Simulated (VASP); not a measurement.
Set up this calculation in VASP 6.6.1, as the native input.

* Task: single point
* Functional: r2SCAN
* Potentials or basis: VASP PAW PBE potentials, release 64 (Ga_d, P)
* Cutoff: 550 eV
* k mesh: 8 × 8 × 8
* Occupations: gaussian, width 0.02 eV
* Spin: no spin polarisation
* Dipole correction: no
* Further INCAR settings: ALGO = Normal; EDIFF = 1e-06; NBANDS = 16

Crystal: GaP.

```
Ga P
1.0
     0.02083    2.71935    2.69852
     2.71935    0.02083    2.69852
     2.74018    2.74018    0.00000
Ga P
1 1
Direct
  0.00109 0.00109 0.99891
  0.24891 0.24891 0.25109
```

This cell differs from its parent crystal: strained cell.

These files were run (other wordings do the same):

POSCAR

```
GaP
1.0
    0.0208289397      2.7193526704      2.6985237307
    2.7193526704      0.0208289397      2.6985237307
    2.7401816101      2.7401816101      0.0000000000
Ga P
1 1
Direct
    0.0010928089      0.0010928089     -0.0010928089
    0.2489071911      0.2489071911      0.2510928089
```

INCAR.step1

```
  PREC = Accurate
  ENCUT = 550
  ISMEAR = 0
  SIGMA = 0.02
  LREAL = F
  LASPH = T
  NELM = 120
  NBANDS = 16
  GGA = PE
  ALGO = Normal
  EDIFF = 1E-5
  LWAVE = T
  LCHARG = F
  GGA_COMPAT = F
```

INCAR.step2

```
  PREC = Accurate
  ENCUT = 550
  EDIFF = 1E-6
  ISMEAR = 0
  SIGMA = 0.02
  LREAL = F
  LASPH = T
  NELM = 120
  ALGO = Normal
  ISIF = 2
  LWAVE = F
  LCHARG = F
  METAGGA = R2SCAN
  LMIXTAU = T
  NBANDS = 16
  ISTART = 1
  GGA_COMPAT = F
```

KPOINTS

```
regular mesh
0
Gamma
  8 8 8
```

Potentials or basis: VASP PAW PBE potentials, release 64 (Ga_d, P).

Command:

```console
$ cat potpaw_PBE.64/Ga_d/POTCAR potpaw_PBE.64/P/POTCAR > POTCAR
$ cp INCAR.step1 INCAR
$ mpirun -np 1 vasp_std > vasp.out
$ cp INCAR.step2 INCAR
$ mpirun -np 1 vasp_std > vasp.out
```

Results of the run:

| Quantity | Value |
| --- | --- |
| Pressure | 1.3 GPa |
| Largest force | 0.005 eV/Å |
| Band gap on the k mesh | 1.73 eV (least direct gap 2.41 eV) |

Caveat: the cell differs from its parent crystal (strained cell); the PAW data sets were made with another functional, which shifts forces and pressure a little.

Run time: 4.5 min on 1 thread of Intel(R) Xeon(R) Platinum 8488C (Sapphire Rapids), with other jobs on the host, peak memory 0.21 GiB.
